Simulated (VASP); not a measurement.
A run of VASP 6.6.1 is set up as follows.

The input INCAR:

```
  PREC = Accurate
  ENCUT = 520
  EDIFF = 1E-7
  ISMEAR = -1
  SIGMA = 0.05
  LREAL = F
  LASPH = T
  NELM = 80
  ALGO = Normal
  ISIF = 2
  LWAVE = F
  LCHARG = F
  GGA = PE
  NBANDS = 26
```

KPOINTS

```
Automatic mesh
0
Gamma
  5 5 8
```

POSCAR

```
CoCl2O2
1.0
    3.5808710000     -3.9269530000      0.0000000000
    3.5808710000      3.9269530000      0.0000000000
   -0.4203970000      0.0000000000      3.4576140000
Co Cl O
1 2 2
Direct
    0.0000000000      0.0000000000      0.0000000000
    0.7655230000      0.7655230000      0.4279410000
    0.2344770000      0.2344770000      0.5720590000
    0.7918370000      0.2081630000      0.0000000000
    0.2081630000      0.7918370000      0.0000000000
```

Potentials or basis: VASP PAW PBE potentials, release 64 (Co, Cl, O).

The run is started by

```console
$ cat potpaw_PBE.64/Co/POTCAR potpaw_PBE.64/Cl/POTCAR potpaw_PBE.64/O/POTCAR > POTCAR
$ mpirun -np 1 vasp_std > vasp.out
```

Q: Predict the pressure.

A: -1.9 GPa.

Q: Estimate the largest force.

A: 0.499 eV/Å.

Forces on the atoms (eV/Å):
```
Co   0.000  0.000  0.000
Cl   0.361  0.000  0.130
Cl  -0.361  0.000 -0.130
O    0.000 -0.499  0.000
O    0.000  0.499  0.000
```

Caveat: an odd number of electrons without spin polarisation forces a metal; a magnetic or distorted state may lie lower; the run has no spin polarisation; semilocal functionals often make such compounds metallic where correlation or magnetic order opens a gap, which also shifts bond lengths. Spin polarisation is off, so any magnetic state and its effect on volume and gap are missing.

Time and hardware: the PBE single point behind this (5 atoms in its input) took 5.3 min of wall time on one MPI rank of Intel Xeon Platinum 8259CL (Skylake/Cascade Lake). The host was shared, so the time is rough.
